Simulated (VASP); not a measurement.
In4Sb, 10 atoms in the cell. Symmetry: P6/mmm, No. 191, hexagonal system. Conventional cell: a = 6.456 Å, b = 6.456 Å, c = 5.641 Å, α = 90.00°, β = 90.00°, γ = 120.00°. Within 4.3 Å of In (site symmetry mmm) lie 6 In at 3.23 Å and 4 Sb at 4.29 Å. In (site symmetry 6/mmm) has 2 Sb at 2.82 Å and 6 In at 3.23 Å within 3.7 Å. Sb (site symmetry 6/mmm) has 2 In at 2.82 Å within 3.7 Å. 

| Quantity | Value |
| --- | --- |
| Program | VASP 6.6.1 |
| Task | single point |
| Functional | PBE |
| Potentials or basis | VASP PAW PBE potentials, release 64 (In_d, Sb) |
| Cutoff | 500 eV |
| k mesh | 6 × 6 × 2 |
| Occupations | gaussian, width 0.2 eV |
| Spin | no spin polarisation |
| Dipole correction | no |
| Further INCAR settings | ALGO = Normal; EDIFF = 1e-06; NBANDS = 68 |

Potentials or basis: VASP PAW PBE potentials, release 64 (In_d, Sb).

The run is started by

```bash
$ cat potpaw_PBE.64/In_d/POTCAR potpaw_PBE.64/Sb/POTCAR > POTCAR
$ mpirun -np 1 vasp_std > vasp.out
```

Hardware: 1 thread of Oxide Virtual Turin-like Processor (shared host).

Q: Estimate the wall time of this run.

A: Wall time 12 min on 1 thread of Oxide Virtual Turin-like Processor (shared host), peak memory 0.57 GiB. Counts: scf iterations 16, k points 14.
